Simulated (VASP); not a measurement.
A run of VASP 6.6.1 is set up as follows.

INCAR

```
  ALGO = Normal
  EDIFF = 1E-6
  ENCUT = 500
  GGA = PE
  GGA_COMPAT = False
  ISIF = 2
  ISMEAR = 0
  LASPH = True
  LCHARG = False
  LMAXMIX = 6
  LREAL = False
  LWAVE = False
  NBANDS = 30
  NELM = 200
  PREC = Accurate
  SIGMA = 0.1
```

The input KPOINTS:

```
k-points
0
Gamma
  6 6 6
```

Contents of POSCAR:

```
LaSi3S3
1.0
    2.6354120630      1.5215558640      5.7578301468
   -2.6354120630      1.5215558640      5.7578301468
    0.0000000000     -3.0431117280      5.7578301468
La Si S
1 3 3
Direct
    0.5000000000      0.5000000000      0.5000000000
    0.5000000000      0.5000000000      0.0000000000
    0.0000000000      0.5000000000      0.5000000000
    0.5000000000      0.0000000000      0.5000000000
    0.7847217131      0.7847217131      0.7847217131
    0.2152782869      0.2152782869      0.2152782869
    0.0000000000      0.0000000000      0.0000000000
```

Potentials or basis: VASP PAW PBE potentials, release 64 (La, Si, S).

Command:

```console
$ cat potpaw_PBE.64/La/POTCAR potpaw_PBE.64/Si/POTCAR potpaw_PBE.64/S/POTCAR > POTCAR
$ mpirun -np 1 vasp_std > vasp.out
```

Q: What does it give for the largest force?

A: 0.005 eV/Å.

Q: Estimate the pressure.

A: -0.1 GPa.

Q: What does it give for the band gap on the k mesh?

A: Zero (an odd number of electrons rules out a gap without spin polarisation).

Forces on the atoms (eV/Å):
```
La   0.000  0.000  0.000
Si   0.000  0.000  0.000
Si   0.000  0.000  0.000
Si   0.000  0.000  0.000
S    0.000  0.000  0.005
S    0.000  0.000 -0.005
S    0.000  0.000  0.000
```

Caveat: spin-orbit coupling is left out, which moves the levels of the heavy elements; an odd number of electrons without spin polarisation forces a metal; a magnetic or distorted state may lie lower.

Time and hardware: the PBE single point behind this (7 atoms in its input) needed 2.9 min (wall time) on one MPI rank of Intel Xeon 8481C. The host was shared with other jobs.
